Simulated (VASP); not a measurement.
# TaAg (P4/mmm) in VASP: single point with LDA

Aim: the single point of TaAg with LDA.

Program: VASP 6.6.1. These are calculated values, not measurements. Logs are shortened: lines on timing, memory, paths and dates and some standing lists are left out, and cuts for length are marked.

## (1) The cell of the first run

The structure is tetragonal, space group P4/mmm (No. 123). Conventional cell: a = 2.735 Å, b = 2.735 Å, c = 4.357 Å, α = 90.00°, β = 90.00°, γ = 90.00°. Within 3.6 Å of Ta (site symmetry 4/mmm) lie 4 Ta at 2.74 Å and 8 Ag at 2.91 Å. Ag (site symmetry 4/mmm) has 4 Ag at 2.74 Å and 8 Ta at 2.91 Å within 3.6 Å.

## (2) Single point, LDA

The input, INCAR:

```
PREC = Accurate
ENCUT = 500
EDIFF = 1E-6
ISMEAR = -1
SIGMA = 0.05
LREAL = F
LASPH = T
NELM = 120
ALGO = Normal
ISIF = 2
LWAVE = F
LCHARG = F
NBANDS = 30
GGA_COMPAT = F
```

The input, KPOINTS:

```
regular mesh
0
Gamma
  6 6 6
```

The input, POSCAR:

```
TaAg
1.0
    4.3574008911      0.0000000000      0.0000000000
    0.0000000000      3.8682631268      0.0000000000
    0.0000000000      0.0000000000      3.8682631268
Ta Ag
2 2
Direct
    0.0000000000      0.0000000000      0.0000000000
    0.0000000000      0.5000000000      0.5000000000
    0.5000000000      0.0000000000      0.5000000000
    0.5000000000      0.5000000000      0.0000000000
```

Potentials or basis: VASP PAW LDA potentials, release 64 (Ta_pv, Ag).

Launch:

```sh
$ cat potpaw_LDA.64/Ta_pv/POTCAR potpaw_LDA.64/Ag/POTCAR > POTCAR
$ mpirun -np 1 vasp_std > vasp.out
```

OUTCAR:

```text
PREC = Accurate
   ENCUT = 500
   EDIFF = 1E-6
   ISMEAR = -1
   LREAL = F
   LASPH = T
   NELM = 120
   ISIF = 2

 ion  position               nearest neighbor table
   1  0.000  0.000  0.000-   2 2.74   2 2.74   2 2.74   2 2.74   3 2.91   4 2.91   4 2.91   3 2.91
                             3 2.91   4 2.91   3 2.91   4 2.91
   2  0.000  0.500  0.500-   1 2.74   1 2.74   1 2.74   1 2.74   4 2.91   4 2.91   3 2.91   3 2.91
                             3 2.91   4 2.91   4 2.91   3 2.91
   3  0.500  0.000  0.500-   4 2.74   4 2.74   4 2.74   4 2.74   2 2.91   2 2.91   1 2.91   1 2.91
                             1 2.91   2 2.91   1 2.91   2 2.91
   4  0.500  0.500  0.000-   3 2.74   3 2.74   3 2.74   3 2.74   2 2.91   1 2.91   1 2.91   2 2.91
                             1 2.91   2 2.91   2 2.91   1 2.91

  LATTYP: Found a simple tetragonal cell.
 ALAT       =     3.8682631268
 C/A-ratio  =     1.1264489380

  Lattice vectors:

 A1 = (   0.0000000000,   3.8682631268,   0.0000000000)
 A2 = (   0.0000000000,   0.0000000000,   3.8682631268)
 A3 = (   4.3574008911,   0.0000000000,   0.0000000000)

Analysis of symmetry for initial positions (statically):
=====================================================================
 Subroutine PRICEL returns following result:

  LATTYP: Found a simple tetragonal cell.
 ALAT       =     2.7352750884
 C/A-ratio  =     1.5930393654

  Lattice vectors:

 A1 = (   0.0000000000,   1.9341315634,  -1.9341315634)
 A2 = (   0.0000000000,   1.9341315634,   1.9341315634)
 A3 = (   4.3574008911,   0.0000000000,   0.0000000000)

   2 primitive cells build up your supercell.

 Routine SETGRP: Setting up the symmetry group for a
 simple tetragonal supercell.

 Subroutine GETGRP returns: Found 16 space group operations
 (whereof 16 operations were pure point group operations)
 out of a pool of 16 trial point group operations.

The static configuration has the point symmetry D_4h.

Analysis of symmetry for dynamics (positions and initial velocities):
=====================================================================
 Subroutine PRICEL returns following result:

  LATTYP: Found a simple tetragonal cell.
 ALAT       =     2.7352750884
 C/A-ratio  =     1.5930393654

  Lattice vectors:

 A1 = (   0.0000000000,   1.9341315634,  -1.9341315634)
 A2 = (   0.0000000000,   1.9341315634,   1.9341315634)
 A3 = (   4.3574008911,   0.0000000000,   0.0000000000)

   2 primitive cells build up your supercell.

 Routine SETGRP: Setting up the symmetry group for a
 simple tetragonal supercell.

 Subroutine GETGRP returns: Found 16 space group operations
 (whereof 16 operations were pure point group operations)
 out of a pool of 16 trial point group operations.

The dynamic configuration has the point symmetry D_4h.

 Subroutine INISYM returns: Found 16 space group operations
 (whereof 16 operations are pure point group operations),
 and found     2 'primitive' translations

----------------------------------------------------------------------------------------

                                     Primitive cell

  volume of cell :      32.6009

  direct lattice vectors                    reciprocal lattice vectors
     0.000000000  1.934131563 -1.934131563     0.000000000  0.258513955 -0.258513955
     0.000000000  1.934131563  1.934131563     0.000000000  0.258513955  0.258513955
     4.357400891  0.000000000  0.000000000     0.229494606  0.000000000  0.000000000

  length of vectors
     2.735275088  2.735275088  4.357400891     0.365593941  0.365593941  0.229494606

  position of ions in fractional coordinates (direct lattice)
     0.000000000  0.000000000  0.000000000
     0.500000000  0.500000000  0.500000000

  ion indices of the primitive-cell ions
   primitive index   ion index
                 1           1
                 2           3

----------------------------------------------------------------------------------------

 KPOINTS: regular mesh

Automatic generation of k-mesh.
 Grid dimensions read from file:
 generate k-points for:    6    6    6

 Generating k-lattice:

  Cartesian coordinates                     Fractional coordinates (reciprocal lattice)
     0.038249101  0.000000000  0.000000000     0.166666667  0.000000000  0.000000000
     0.000000000  0.043085659  0.000000000     0.000000000  0.166666667  0.000000000
     0.000000000  0.000000000  0.043085659     0.000000000  0.000000000  0.166666667

  Length of vectors
     0.038249101  0.043085659  0.043085659

  Shift w.r.t. Gamma in fractional coordinates (k-lattice)
     0.000000000  0.000000000  0.000000000

 Subroutine IBZKPT returns following result:
 ===========================================

 Found     40 irreducible k-points:

 Following reciprocal coordinates:
            Coordinates               Weight
  0.000000  0.000000  0.000000      1.000000
  0.166667  0.000000  0.000000      2.000000
  0.333333  0.000000  0.000000      2.000000
  0.500000  0.000000  0.000000      1.000000
  0.000000  0.166667  0.000000      4.000000
  0.166667  0.166667  0.000000      8.000000
[... 16 lines left out ...]
  0.333333  0.333333  0.166667     16.000000
  0.500000  0.333333  0.166667      8.000000
 [... further k-points ...]
   k-points           NKPTS =     40   k-points in BZ     NKDIM =     40   number of bands    NBANDS=     30
   number of dos      NEDOS =    301   number of ions     NIONS =      4
   total plane-waves  NPLWV =  25088
   dimension x,y,z NGX =    32 NGY =   28 NGZ =   28
   dimension x,y,z NGXF=    64 NGYF=   56 NGZF=   56
   ions per type =               2   2
   NGX,Y,Z   is equivalent  to a cutoff of  12.21, 12.03, 12.03 a.u.
   NGXF,Y,Z  is equivalent  to a cutoff of  24.42, 24.07, 24.07 a.u.
 SYSTEM =  unknown system
   PREC   = accura    normal or accurate (medium, high low for compatibility)
   ISTART =      0    job   : 0-new  1-cont  2-samecut
   ICHARG =      2    charge: 1-file 2-atom 10-const
   ISPIN  =      1    spin polarized calculation?
   LNONCOLLINEAR =      F non collinear calculations
   LSORBIT =      F    spin-orbit coupling
   LASPH  =      T    aspherical Exc in radial PAW
   ENCUT  =  500.0 eV  36.75 Ry    6.06 a.u.   7.94  7.05  7.05*2*pi/ulx,y,z
   NELM   =    120;   NELMIN=  2; NELMDL= -5     # of ELM steps
   EDIFF  = 0.1E-05   stopping-criterion for ELM
   LREAL  =      F    real-space projection
   EDIFFG = 0.1E-04   stopping-criterion for IOM
   NSW    =      0    number of steps for IOM
   IBRION =     -1    ionic relax: 0-MD 1-quasi-New 2-CG
   NFREE  =      0    steps in history (QN), initial steepest desc. (CG)
   ISIF   =      2    stress and relaxation
   ISYM   =      2    0-nonsym 1-usesym 2-fastsym
   POTIM  = 0.5000    time-step for ionic-motion
   TEBEG  =    0.0;   TEEND  =   0.0 temperature during run
   PSTRESS=    0.0 pullay stress
   NELECT =      44.0000    total number of electrons
   NUPDOWN=      -1.0000    fix difference up-down
   EMIN   =  10.00;   EMAX   =-10.00  energy-range for DOS
   EFERMI =   0.00;   METHOD = LEGACY
   ISMEAR =    -1;   SIGMA  =   0.05  broadening in eV -4-tet -1-fermi 0-gaus
   EFERMI_NEDOS =   21; number of points for ismear=-14 and -15
   IALGO  =     38    algorithm
   IMIX   =      4    mixing-type and parameters
     AMIX     =   0.40;   BMIX     =  1.00
     AMIX_MAG =   1.60;   BMIX_MAG =  1.00
  volume/ion in A,a.u.               =      16.30       110.00
  Fermi-wavevector in a.u.,A,eV,Ry     =   1.435950  2.713551 28.054552  2.061951
  Thomas-Fermi vector in A             =   2.555192
   LORBIT       =      0    0 simple, 1 ext, 2 COOP (PROOUT), +10 PAW based schemes
   GGA     = CA    functional components
   LHFCALC =     F    Hartree Fock is set to
   AEXX    =    0.0000 exact exchange contribution
   IVDW    =     0    specifies the selected vdW correction
   LEPSILON=     F    determine dielectric tensor
   LRPA    =     F    only Hartree local field effects (RPA)
 non-spin polarized calculation
  energy-cutoff  :      500.00
  volume of cell :       65.20
 maximum number of plane-waves:      1672
 NGX is ok and might be reduce to    32

 number of electron      44.0000028 magnetization

 Free energy of the ion-electron system (eV)
  ---------------------------------------------------
  ext. energy  EPLUGINS =         0.00000000
  ---------------------------------------------------
  free energy    TOTEN  =       -32.01702765 eV

  energy without entropy =      -31.98856309  energy(sigma->0) =      -32.00279537

 E-fermi :   8.1449     XC(G=0): -13.1202

 val. band max:        8.0924417086   @ k =   0.0000   0.3333   0.0000
 cond. band min:       8.1518573967   @ k =   0.5000   0.5000   0.1667
 fundamental gap:      0.0594156880
 Fermi energy:         8.1449498500

 k-point     1 :       0.0000    0.0000    0.0000
  band No.  band energies     occupation
      1     -26.3905      2.00000
      2     -26.3905      2.00000
      3     -26.1469      2.00000
      4     -25.8659      2.00000
      5     -25.3462      2.00000
      6     -25.3462      2.00000
[... 22 lines left out ...]
     29      14.0541      0.00000
     30      16.4541      0.00000

 k-point     2 :       0.1667    0.0000    0.0000
  band No.  band energies     occupation
      1     -26.3911      2.00000
      2     -26.3911      2.00000
      3     -26.1517      2.00000
      4     -25.8682      2.00000
      5     -25.3464      2.00000
      6     -25.3464      2.00000
[... 22 lines left out ...]
     29      14.0407      0.00000
     30      15.7384      0.00000

 k-point     3 :       0.3333    0.0000    0.0000
  band No.  band energies     occupation
      1     -26.3922      2.00000
      2     -26.3922      2.00000
      3     -26.1613      2.00000
      4     -25.8729      2.00000
      5     -25.3468      2.00000
      6     -25.3468      2.00000
[... 682 lines left out ...]
     29      12.3744      0.00000
     30      13.7558      0.00000

 k-point    24 :       0.5000    0.3333    0.1667
  band No.  band energies     occupation
      1     -26.4017      2.00000
      2     -26.0788      2.00000
      3     -25.9673      2.00000
      4     -25.9527      2.00000
      5     -25.8451      2.00000
      6     -25.3764      2.00000
[... 22 lines left out ...]
     29      12.8222      0.00000
     30      13.0739      0.00000

 [... further k-points ...]

------------------------ aborting loop because EDIFF is reached ----------------------------------------

  FORCE on cell =-STRESS in cart. coord.  units (eV):
  Direction    XX          YY          ZZ          XY          YZ          ZX
  --------------------------------------------------------------------------------------
  -------------------------------------------------------------------------------------
  Total        0.5974756      0.5277529      0.5277529      0.0000000      0.0000000      0.0000000
  in kB       14.6815267     12.9682584     12.9682584      0.0000000      0.0000000      0.0000000
  external PRESSURE =      13.5393478 kB  Pullay stress =       0.0000000 kB

 VOLUME and BASIS-vectors are now :
 -----------------------------------------------------------------------------
  energy-cutoff  :      500.00
  volume of cell :       65.20
      direct lattice vectors                 reciprocal lattice vectors
     4.357400891  0.000000000  0.000000000     0.229494606  0.000000000  0.000000000
     0.000000000  3.868263127  0.000000000     0.000000000  0.258513955  0.000000000
     0.000000000  0.000000000  3.868263127     0.000000000  0.000000000  0.258513955

 POSITION                                       TOTAL-FORCE (eV/Angst)
 -----------------------------------------------------------------------------------
      0.00000      0.00000      0.00000         0.000000      0.000000     -0.000000
      0.00000      1.93413      1.93413         0.000000      0.000000     -0.000000
      2.17870      0.00000      1.93413         0.000000     -0.000000      0.000000
      2.17870      1.93413      0.00000         0.000000     -0.000000      0.000000
 -----------------------------------------------------------------------------------
    total drift:                                0.000000     -0.000000     -0.000000

  FREE ENERGIE OF THE ION-ELECTRON SYSTEM (eV)
  ---------------------------------------------------
  free  energy   TOTEN  =       -32.0170276464 eV

  energy  without entropy=      -31.9885630928  energy(sigma->0) =      -32.00279537
```

It took 40 s on 1 thread of Intel Xeon (Emerald Rapids), shared host; peak memory 0.19 GiB.

What came out:

- Free energy: -32.0170 eV
- Pressure: 1.4 GPa
- Band gap on the k mesh: zero (bands 22 and 23 overlap by 1.84 eV)

Levels at points of the mesh, in eV from the Fermi level:
| k point | band 19 | band 20 | band 21 | band 22 | band 23 | band 24 | band 25 | band 26 |
| --- | --- | --- | --- | --- | --- | --- | --- | --- |
| (0.00, 0.00, 0.00) | -1.91 | -1.80 | 0.71 | 1.20 | 1.20 | 2.67 | 2.67 | 2.76 |
| (0.50, 0.00, 0.00) | -3.13 | -2.64 | -2.05 | -2.05 | -0.64 | 2.03 | 3.02 | 3.02 |
| (0.00, 0.50, 0.00) | -0.60 | -0.60 | 0.07 | 0.07 | 0.55 | 0.55 | 1.80 | 1.80 |
| (0.50, 0.50, 0.00) | -2.66 | -2.66 | 0.58 | 0.58 | 0.84 | 0.84 | 1.54 | 1.54 |
| (0.00, 0.50, 0.50) | -2.76 | -2.76 | -1.58 | -1.58 | 0.02 | 0.02 | 2.08 | 2.08 |
| (0.50, 0.50, 0.50) | -1.69 | -1.69 | -0.66 | -0.66 | 0.51 | 0.51 | 2.55 | 2.55 |

Caveat: spin-orbit coupling is left out, which moves the levels of the heavy elements.

The gap in the log of VASP goes by the Fermi energy; the results here count the filled bands.